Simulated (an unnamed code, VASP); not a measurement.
One calculation of Sr3La, two programs

The input INCAR:

```
ALGO     = Normal         # electronic algorithm
EDIFF    = 1E-6           # SCF threshold, eV
ENCUT    = 500            # plane-wave cutoff, eV
GGA_COMPAT= False        
ISIF     = 2              # what is computed and relaxed
ISMEAR   = 1              # smearing method
LASPH    = True           # aspherical terms in the spheres
LCHARG   = True           # write CHGCAR
LELF     = True           # ELF
LMAXMIX  = 6              # l up to which the mixer works
LREAL    = False          # projectors in reciprocal space
LVHAR    = True         
LWAVE    = False          # write WAVECAR
NBANDS   = 28             # bands
NELM     = 200            # most SCF steps
PREC     = Accurate       # precision mode
SIGMA    = 0.2            # smearing width, eV
```

Contents of KPOINTS:

```
k-points
0
Gamma
  5 5 5
```

Contents of POSCAR:

```
Sr3La
1.0
    0.0000000000      4.6014486966      4.6014486966
    4.6014486966      0.0000000000      4.6014486966
    4.6014486966      4.6014486966      0.0000000000
Sr La
3 1
Direct
    0.2500000000      0.2500000000      0.2500000000
    0.7500000000      0.7500000000      0.7500000000
    0.5000000000      0.5000000000      0.5000000000
    0.0000000000      0.0000000000      0.0000000000
```

Input for the unnamed code:

```yaml
crystal:
  lattice:
    - [0.0, 4.601448696648132, 4.601448696648132]
    - [4.601448696648132, 0.0, 4.601448696648132]
    - [4.601448696648132, 4.601448696648132, 0.0]
  atoms:
    - { symbol: Sr, position: [0.25, 0.25, 0.25] }
    - { symbol: Sr, position: [0.75, 0.75, 0.75] }
    - { symbol: Sr, position: [0.5, 0.5, 0.5] }
    - { symbol: La, position: [0.0, 0.0, 0.0] }
accuracy: low
basis:
  ecutwfc: 500.0
kpoints:
  mp_grid:
    grid: [5, 5, 5]
hamiltonian:
  xc: lda
scf:
  convergence:
    dr2_threshold: 1.0e-07
  occupations:
    method: methfessel_paxton
    width: 0.2
output:
  stress: true
```

Alike in both runs: task single point; functional LDA; k mesh 5 × 5 × 5; occupations methfessel-paxton of order 1, width 0.2 eV; no spin polarisation.

```csv
,VASP,unnamed code
version,VASP 6.6.1,unnamed code
potentials or method,"VASP PAW LDA potentials, release 64 (Sr_sv, La), cutoff 500 eV","plane waves, PAW"
valence electrons in the cell,41,41
```

```tsv
	VASP	unnamed code	unnamed code less VASP
pressure (GPa)	-1.8	-1.8	+0.01
```

LDA's correlation is that of Perdew and Zunger in VASP and of Perdew and Wang (1992) in the unnamed code. The unnamed code's warnings: stress scf threshold loose.

Neither program's run includes spin-orbit coupling.
